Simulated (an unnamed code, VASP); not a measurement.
## SiB in VASP and in the unnamed code

```
CELL_PARAMETERS angstrom
2.58482 0.00000 0.00000
0.00000 2.58482 0.00000
0.00000 0.00000 2.96251
ATOMIC_POSITIONS crystal
Si 0.50000 0.50000 0.50000
B 0.00000 0.00000 0.00000
```

Change from the starting cell: species swapped into the MnPd type (P4/mmm, No. 123).

Alike in both runs: functional PBE; k mesh 7 × 7 × 6; occupations gaussian, width 0.2 eV; no spin polarisation.

The unnamed code relaxed the structure, and its values are those at the end. VASP's run is a single point on that final structure, the one shown.

```csv
,VASP,unnamed code
version,VASP 6.6.1,unnamed code
potentials or method,"VASP PAW PBE potentials, release 64 (Si, B)","scalar-relativistic, plane waves, PAW"
plane-wave cutoff (eV),500,420
valence electrons in the cell,7,7
```

```csv
,VASP,unnamed code,unnamed code less VASP
gap on the k mesh at the Fermi level (eV),none,none,-
pressure (GPa),-0.3,-0.2,+0.06
```

A gap of «none» marks a metal or a gap that the smearing closes.

Run times:

|  | VASP | unnamed code |
| --- | --- | --- |
| wall time | not given | 4.2 s |
| run on | 1 core | 1 thread |
| processor | Intel Xeon 8259CL | Intel Xeon Platinum 8375C (Ice Lake) |
| launch command | `mpirun -np 1 vasp_std > vasp.out` | `dft run input.yaml --threads 1 --pin off --max-ram 2560MiB --backend cpu --events-out ev --progress --plain --runs-dir out` |

Each time is that of a single run on a shared host, so it is rough. The unnamed code's time covers its whole relaxation, of 7 steps. The unnamed code was a development build. These times show the scale of the cost.
